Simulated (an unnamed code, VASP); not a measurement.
**Si2W in VASP and in the unnamed code**

INCAR

```
PREC = Accurate ; ENCUT = 520
EDIFF = 1E-6 ; ISMEAR = 0
SIGMA = 0.15 ; LREAL = False
LASPH = True ; NELM = 60
ALGO = Fast ; ISIF = 2
LWAVE = False ; LCHARG = True
GGA = PS ; LELF = True
LVHAR = True ; NBANDS = 18
```

KPOINTS

```
Automatic mesh
0
Gamma
  24 24 24
```

The input POSCAR:

```
Si2W
1.0
   -1.6903868610      1.6903868610      3.5065952721
    1.6903868610     -1.6903868610      3.5065952721
    1.6903868610      1.6903868610     -3.5065952721
Si W
2 1
Direct
    0.3344989448      0.3344989448      0.0000000000
    0.6655010552      0.6655010552      0.0000000000
    0.0000000000      0.0000000000      0.0000000000
```

Input for the unnamed code:

```yaml
crystal:
  lattice:
    - [-1.690386861, 1.690386861, 3.5065952721]
    - [1.690386861, -1.690386861, 3.5065952721]
    - [1.690386861, 1.690386861, -3.5065952721]
  atoms:
    - { symbol: Si, position: [0.3344989448, 0.3344989448, 0.0] }
    - { symbol: Si, position: [0.6655010552, 0.6655010552, 0.0] }
    - { symbol: W, position: [0.0, 0.0, 0.0] }
basis:
  ecutwfc: 420
kpoints:
  mp_grid: { grid: [24, 24, 24] }
hamiltonian:
  xc: pbesol
scf:
  occupations: { method: gaussian, width: 0.15 }
output:
  forces: true
  stress: true
  eigenvalues: true
  write_density: true
  write_potential: true
  elf: true
  volumetric_format: npy
```

Alike in both runs: task single point; functional PBEsol; k mesh 24 × 24 × 24; occupations gaussian, width 0.15 eV; no spin polarisation.

|  | VASP | unnamed code |
| --- | --- | --- |
| version | VASP 6.6.1 | unnamed code |
| potentials or method | VASP PAW PBE potentials, release 64 (Si, W_sv) | scalar-relativistic, plane waves, PAW |
| plane-wave cutoff (eV) | 520 | 420 |
| valence electrons in the cell | 22 | 22 |

|  | VASP | unnamed code | unnamed code less VASP |
| --- | --- | --- | --- |
| gap on the k mesh at the Fermi level (eV) | none | none | - |
| pressure (GPa) | 11.8 | 11.5 | -0.36 |
| traceless stress, the component that is largest in VASP (GPa) | 57.52 | 57.37 | -0.149 |
| rms of the force components (eV/Å) | 0.190 | 0.186 | -0.0039 |

VASP's potentials were made for PBE, not for PBEsol. Atom by atom the forces differ by 0.004 eV/Å (rms over components). A gap of «none» marks a metal or a gap that the smearing closes. The functional is the same, so the differences come from potentials, cutoffs and numerics.

Neither program's run includes spin-orbit coupling.

Time and hardware:

- unnamed code: 52 s of wall time on 1 thread of an Arm Neoverse V1, started by `dft run input.yaml --threads 1 --pin off --max-ram 2560MiB --backend cpu --events-out ev --progress --plain --runs-dir out`.

Each run was timed once on a shared host, so it is rough. A time includes anything else that the run computed. The unnamed code was a development build. These times show the scale of the cost.
